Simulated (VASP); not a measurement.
MgO, 12 atoms in the cell. The typed cell holds 12 atoms: a = 3.452 Å, b = 3.452 Å, c = 12.947 Å, α = 75.42°, β = 76.29°, γ = 60.00°.  This cell differs from its parent crystal: the part above a cut slid along it.

```yaml
Program: VASP 6.6.1
Task: single point
Functional: LDA
Potentials_or_basis: VASP PAW LDA potentials, release 64 (Mg_sv, O)
Cutoff: 840 eV
k_mesh: 8 × 8 × 2
Occupations: gaussian, width 0.05 eV
Spin: no spin polarisation
Dipole_correction: no
Further_INCAR_settings: ALGO = Normal; EDIFF = 1e-06; NBANDS = 60
```

Potentials or basis: VASP PAW LDA potentials, release 64 (Mg_sv, O).

Run with:

```console
$ cat potpaw_LDA.64/Mg_sv/POTCAR potpaw_LDA.64/O/POTCAR > POTCAR
$ mpirun -np 1 vasp_std > vasp.out
```

Hardware: 1 thread of Intel(R) Xeon(R) 6975P-C (Granite Rapids), on a shared host.

Task: Estimate the wall time of this run.

Result: Wall time 11 min on 1 thread of Intel(R) Xeon(R) 6975P-C (Granite Rapids), with other jobs on the host, peak memory 0.79 GiB. Counts: scf iterations 14, k points 68.
